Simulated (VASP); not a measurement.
# Rb (Fmmm) in VASP: single point with LDA

Aim: the single point of Rb with LDA.

Everything below comes from runs of VASP 6.6.1. Logs are shortened: lines on timing, memory, paths and dates and some standing lists are left out, and cuts for length are marked.

### Step 1. The cell of the first run

It takes space group Fmmm (No. 69, orthorhombic). The conventional cell has a = 5.388 Å, b = 7.753 Å, c = 8.553 Å, α = 90.00°, β = 90.00°, γ = 90.00°.

### Step 2. Single point, LDA

INCAR

```
PREC     = Accurate       # precision mode
ENCUT    = 520            # plane-wave cutoff, eV
EDIFF    = 1E-7           # SCF threshold, eV
ISMEAR   = 0              # smearing method
SIGMA    = 0.15           # smearing width, eV
LREAL    = F              # projectors in reciprocal space
LASPH    = T              # aspherical terms in the spheres
NELM     = 80             # most SCF steps
ALGO     = Fast           # electronic algorithm
ISIF     = 2              # what is computed and relaxed
LWAVE    = F              # write WAVECAR
LCHARG   = F              # write CHGCAR
NBANDS   = 10             # bands
```

KPOINTS

```
Automatic mesh
0
Gamma
  12 12 12
```

POSCAR

```
Rb
1.0
   -3.0240672827      3.0240672827      2.6940465770
    3.0240672827     -3.0240672827      2.6940465770
    2.7411923921      2.7411923921     -2.6940465770
Rb
1
Direct
    0.0000000000      0.0000000000      0.0000000000
```

Potentials or basis: VASP PAW LDA potentials, release 64 (Rb_sv).

On the command line:

```
cat potpaw_LDA.64/Rb_sv/POTCAR > POTCAR
mpirun -np 1 vasp_std > vasp.out
```

OUTCAR:

```text
PREC = Accurate
   ENCUT = 520
   EDIFF = 1E-7
   ISMEAR = 0
   LREAL = F
   LASPH = T
   NELM = 80
   ISIF = 2

 ion  position               nearest neighbor table
   1  0.000  0.000  0.000-

  LATTYP: Found a face centered orthorhombic cell.
 ALAT       =     5.3880931540
 B/A-ratio  =     1.4389622997
 C/A-ratio  =     1.5874547238

  Lattice vectors:

 A1 = (  -0.2828748906,   5.7652596748,   0.0000000000)
 A2 = (  -3.0240672827,   3.0240672827,   2.6940465770)
 A3 = (   2.7411923921,   2.7411923921,   2.6940465770)

Analysis of symmetry for initial positions (statically):
=====================================================================
 Subroutine PRICEL returns:
 Original cell was already a primitive cell.

 Routine SETGRP: Setting up the symmetry group for a
 face centered orthorhombic supercell.

 Subroutine GETGRP returns: Found  8 space group operations
 (whereof  8 operations were pure point group operations)
 out of a pool of  8 trial point group operations.

The static configuration has the point symmetry D_2h.

Analysis of symmetry for dynamics (positions and initial velocities):
=====================================================================
 Subroutine PRICEL returns:
 Original cell was already a primitive cell.

 Routine SETGRP: Setting up the symmetry group for a
 face centered orthorhombic supercell.

 Subroutine GETGRP returns: Found  8 space group operations
 (whereof  8 operations were pure point group operations)
 out of a pool of  8 trial point group operations.

The dynamic configuration has the point symmetry D_2h.

 Subroutine INISYM returns: Found  8 space group operations
 (whereof  8 operations are pure point group operations),
 and found     1 'primitive' translations

----------------------------------------------------------------------------------------

                                     Primitive cell

  volume of cell :      89.3297

  direct lattice vectors                    reciprocal lattice vectors
    -3.024067283  3.024067283  2.694046577     0.008531069  0.173871305  0.185594416
     3.024067283 -3.024067283  2.694046577     0.173871305  0.008531069  0.185594416
     2.741192392  2.741192392 -2.694046577     0.182402374  0.182402374  0.000000000

  length of vectors
     5.054488384  5.054488384  4.720821795     0.254458832  0.254458832  0.257955911

  position of ions in fractional coordinates (direct lattice)
     0.000000000  0.000000000  0.000000000

  ion indices of the primitive-cell ions
   primitive index   ion index
                 1           1

----------------------------------------------------------------------------------------

 KPOINTS: Automatic mesh

Automatic generation of k-mesh.
 Grid dimensions read from file:
 generate k-points for:   12   12   12

 Generating k-lattice:

  Cartesian coordinates                     Fractional coordinates (reciprocal lattice)
     0.000710922  0.014489275  0.015466201     0.083333333 -0.000000000  0.000000000
     0.014489275  0.000710922  0.015466201    -0.000000000  0.083333333  0.000000000
     0.015200198  0.015200198  0.000000000     0.000000000  0.000000000  0.083333333

  Length of vectors
     0.021204903  0.021204903  0.021496326

  Shift w.r.t. Gamma in fractional coordinates (k-lattice)
     0.000000000  0.000000000  0.000000000

 Subroutine IBZKPT returns following result:
 ===========================================

 Found    280 irreducible k-points:

 Following reciprocal coordinates:
            Coordinates               Weight
  0.000000  0.000000  0.000000      1.000000
  0.083333 -0.000000  0.000000      8.000000
  0.166667 -0.000000  0.000000      8.000000
  0.250000  0.000000  0.000000      8.000000
  0.333333 -0.000000  0.000000      8.000000
  0.416667 -0.000000  0.000000      8.000000
[... 16 lines left out ...]
  0.500000  0.166667  0.000000      8.000000
 -0.416667  0.166667  0.000000      8.000000
 [... further k-points ...]
   k-points           NKPTS =    280   k-points in BZ     NKDIM =    280   number of bands    NBANDS=     10
   number of dos      NEDOS =    301   number of ions     NIONS =      1
   total plane-waves  NPLWV =  57600
   dimension x,y,z NGX =    40 NGY =   40 NGZ =   36
   dimension x,y,z NGXF=    80 NGYF=   80 NGZF=   72
   ions per type =               1
   NGX,Y,Z   is equivalent  to a cutoff of  13.16, 13.16, 12.68 a.u.
   NGXF,Y,Z  is equivalent  to a cutoff of  26.31, 26.31, 25.36 a.u.
 SYSTEM =  unknown system
   PREC   = accura    normal or accurate (medium, high low for compatibility)
   ISTART =      0    job   : 0-new  1-cont  2-samecut
   ICHARG =      2    charge: 1-file 2-atom 10-const
   ISPIN  =      1    spin polarized calculation?
   LNONCOLLINEAR =      F non collinear calculations
   LSORBIT =      F    spin-orbit coupling
   LASPH  =      T    aspherical Exc in radial PAW
   ENCUT  =  520.0 eV  38.22 Ry    6.18 a.u.   9.40  9.40  8.78*2*pi/ulx,y,z
   NELM   =     80;   NELMIN=  2; NELMDL= -5     # of ELM steps
   EDIFF  = 0.1E-06   stopping-criterion for ELM
   LREAL  =      F    real-space projection
   EDIFFG = 0.1E-05   stopping-criterion for IOM
   NSW    =      0    number of steps for IOM
   IBRION =     -1    ionic relax: 0-MD 1-quasi-New 2-CG
   NFREE  =      0    steps in history (QN), initial steepest desc. (CG)
   ISIF   =      2    stress and relaxation
   ISYM   =      2    0-nonsym 1-usesym 2-fastsym
   POTIM  = 0.5000    time-step for ionic-motion
   TEBEG  =    0.0;   TEEND  =   0.0 temperature during run
   PSTRESS=    0.0 pullay stress
   NELECT =       9.0000    total number of electrons
   NUPDOWN=      -1.0000    fix difference up-down
   EMIN   =  10.00;   EMAX   =-10.00  energy-range for DOS
   EFERMI =   0.00;   METHOD = LEGACY
   ISMEAR =     0;   SIGMA  =   0.15  broadening in eV -4-tet -1-fermi 0-gaus
   EFERMI_NEDOS =   21; number of points for ismear=-14 and -15
   IALGO  =     68    algorithm
   IMIX   =      4    mixing-type and parameters
     AMIX     =   0.40;   BMIX     =  1.00
     AMIX_MAG =   1.60;   BMIX_MAG =  1.00
  volume/ion in A,a.u.               =      89.33       602.83
  Fermi-wavevector in a.u.,A,eV,Ry     =   0.761770  1.439536  7.895365  0.580293
  Thomas-Fermi vector in A             =   1.861083
   LORBIT       =      0    0 simple, 1 ext, 2 COOP (PROOUT), +10 PAW based schemes
   GGA     = CA    functional components
   LHFCALC =     F    Hartree Fock is set to
   AEXX    =    0.0000 exact exchange contribution
   IVDW    =     0    specifies the selected vdW correction
   LEPSILON=     F    determine dielectric tensor
   LRPA    =     F    only Hartree local field effects (RPA)
 non-spin polarized calculation
 RMM-DIIS sequential band-by-band and
 Gauss-broadening in eV      SIGMA  =   0.15
  energy-cutoff  :      520.00
  volume of cell :       89.33
 maximum number of plane-waves:      2426
 NGX is ok and might be reduce to    40

 number of electron       9.0000000 magnetization

 Free energy of the ion-electron system (eV)
  ---------------------------------------------------
  ext. energy  EPLUGINS =         0.00000000
  ---------------------------------------------------
  free energy    TOTEN  =        -1.04390073 eV

  energy without entropy =       -1.03356819  energy(sigma->0) =       -1.03873446

 E-fermi :  -0.1662     XC(G=0):  -5.7230

 val. band max:       -0.1885839245   @ k =  -0.1667   0.3333   0.2500
 cond. band min:      -0.1636653998   @ k =  -0.1667   0.2500   0.3333
 fundamental gap:      0.0249185247
 Fermi energy:        -0.1662100960

 k-point     1 :       0.0000    0.0000    0.0000
  band No.  band energies     occupation
      1     -28.9607      2.00000
      2     -13.0671      2.00000
      3     -13.0559      2.00000
      4     -13.0494      2.00000
      5      -2.1745      2.00000
      6       3.0622      0.00000
      7       3.3283      0.00000
      8       3.7945      0.00000
      9       4.3312      0.00000
     10       4.6697      0.00000

 k-point     2 :       0.0833   -0.0000    0.0000
  band No.  band energies     occupation
      1     -28.9603      2.00000
      2     -13.0694      2.00000
      3     -13.0612      2.00000
      4     -13.0520      2.00000
      5      -2.0879      2.00000
      6       3.0433      0.00000
      7       3.2722      0.00000
      8       3.6939      0.00000
      9       4.2734      0.00000
     10       4.5220      0.00000

 k-point     3 :       0.1667   -0.0000    0.0000
  band No.  band energies     occupation
      1     -28.9594      2.00000
      2     -13.0851      2.00000
      3     -13.0711      2.00000
      4     -13.0543      2.00000
      5      -1.8339      2.00000
      6       2.8875      0.00000
      7       2.9462      0.00000
      8       3.6688      0.00000
      9       4.2592      0.00000
     10       4.4128      0.00000

 k-point     4 :       0.2500    0.0000    0.0000
  band No.  band energies     occupation
      1     -28.9580      2.00000
      2     -13.1138      2.00000
      3     -13.0784      2.00000
      4     -13.0558      2.00000
      5      -1.4301      2.00000
      6       2.3510      0.00000
      7       2.6535      0.00000
      8       3.9185      0.00000
      9       4.3714      0.00000
     10       4.4412      0.00000

 k-point     5 :       0.3333   -0.0000    0.0000
  band No.  band energies     occupation
      1     -28.9567      2.00000
      2     -13.1427      2.00000
      3     -13.0855      2.00000
      4     -13.0569      2.00000
      5      -0.9073      2.00000
      6       1.7422      0.00000
      7       2.4274      0.00000
      8       4.2253      0.00000
      9       4.3863      0.00000
     10       4.7233      0.00000

 k-point     6 :       0.4167   -0.0000    0.0000
  band No.  band energies     occupation
      1     -28.9558      2.00000
      2     -13.1637      2.00000
      3     -13.0908      2.00000
      4     -13.0575      2.00000
      5      -0.3212      1.85593
      6       1.1483      0.00000
      7       2.2764      0.00000
      8       4.1934      0.00000
      9       4.5682      0.00000
     10       5.1589      0.00000
[... 183 lines left out ...]
 k-point    21 :       0.3333    0.1667    0.0000
  band No.  band energies     occupation
      1     -28.9554      2.00000
      2     -13.1664      2.00000
      3     -13.0944      2.00000
      4     -13.0612      2.00000
      5      -0.0249      0.18286
      6       1.1184      0.00000
      7       1.9251      0.00000
      8       3.9042      0.00000
      9       4.6194      0.00000
     10       5.0958      0.00000

 k-point    22 :       0.4167    0.1667    0.0000
  band No.  band energies     occupation
      1     -28.9554      2.00000
      2     -13.1625      2.00000
      3     -13.1008      2.00000
      4     -13.0611      2.00000
      5       0.3050      0.00001
      6       0.8258      0.00000
      7       1.8165      0.00000
      8       3.8158      0.00000
      9       4.8663      0.00000
     10       5.0671      0.00000

 k-point    23 :       0.5000    0.1667    0.0000
  band No.  band energies     occupation
      1     -28.9560      2.00000
      2     -13.1475      2.00000
      3     -13.1021      2.00000
      4     -13.0603      2.00000
      5      -0.2167      1.36586
      6       1.3137      0.00000
      7       1.8495      0.00000
      8       3.9599      0.00000
      9       4.7307      0.00000
     10       4.9423      0.00000

 k-point    24 :      -0.4167    0.1667    0.0000
  band No.  band energies     occupation
      1     -28.9571      2.00000
      2     -13.1279      2.00000
      3     -13.0954      2.00000
      4     -13.0590      2.00000
      5      -0.7977      2.00000
      6       1.7095      0.00000
      7       2.1173      0.00000
      8       4.2460      0.00000
      9       4.4158      0.00000
     10       4.8297      0.00000

 [... further k-points ...]
[... 5 lines left out ...]
  --------------------------------------------------------------------------------------
  -------------------------------------------------------------------------------------
  Total       -0.2116828     -0.2116828     -0.1949987      0.0972220      0.0000000      0.0000000
  in kB       -3.7966453     -3.7966453     -3.4974076      1.7437287      0.0000000      0.0000000
  external PRESSURE =      -3.6968994 kB  Pullay stress =       0.0000000 kB

 VOLUME and BASIS-vectors are now :
 -----------------------------------------------------------------------------
  energy-cutoff  :      520.00
  volume of cell :       89.33
      direct lattice vectors                 reciprocal lattice vectors
    -3.024067283  3.024067283  2.694046577     0.008531069  0.173871305  0.185594416
     3.024067283 -3.024067283  2.694046577     0.173871305  0.008531069  0.185594416
     2.741192392  2.741192392 -2.694046577     0.182402374  0.182402374  0.000000000

 POSITION                                       TOTAL-FORCE (eV/Angst)
 -----------------------------------------------------------------------------------
      0.00000      0.00000      0.00000         0.000000      0.000000     -0.000000
 -----------------------------------------------------------------------------------
    total drift:                                0.000000      0.000000     -0.000000

  FREE ENERGIE OF THE ION-ELECTRON SYSTEM (eV)
  ---------------------------------------------------
  free  energy   TOTEN  =        -1.0439007295 eV

  energy  without entropy=       -1.0335681868  energy(sigma->0) =       -1.03873446
```

It used 250 s of CPU time on 1 thread of Intel(R) Xeon(R) Processor (Emerald Rapids) (shared host).

Results:

| Property | Result |
| --- | --- |
| Free energy | -1.0439 eV |
| Pressure | -0.4 GPa |
| Band gap on the k mesh | zero (an odd number of electrons rules out a gap without spin polarisation) |

Stress tensor (GPa, compression positive):
```
-0.38  0.17  0.00
 0.17 -0.38  0.00
 0.00  0.00 -0.35
```

Levels at points of the mesh, in eV from the Fermi level:
| k point | band 1 | band 2 | band 3 | band 4 | band 5 | band 6 | band 7 | band 8 | band 9 |
| --- | --- | --- | --- | --- | --- | --- | --- | --- | --- |
| (0.00, 0.00, 0.00) | -28.79 | -12.90 | -12.89 | -12.88 | -2.01 | 3.23 | 3.49 | 3.96 | 4.50 |
| (0.50, 0.00, 0.00) | -28.79 | -13.01 | -12.93 | -12.89 | 0.25 | 0.91 | 2.39 | 4.26 | 4.98 |
| (0.50, 0.50, 0.00) | -28.79 | -12.98 | -12.91 | -12.88 | -0.09 | 0.56 | 2.76 | 4.32 | 5.33 |
| (0.00, 0.00, 0.50) | -28.79 | -13.02 | -12.94 | -12.89 | 0.31 | 0.98 | 2.79 | 3.77 | 4.63 |
| (0.50, 0.50, 0.50) | -28.79 | -13.00 | -12.96 | -12.95 | 1.21 | 1.32 | 3.10 | 3.11 | 3.75 |

The gap in the log of VASP goes by the Fermi energy; the results here count the filled bands.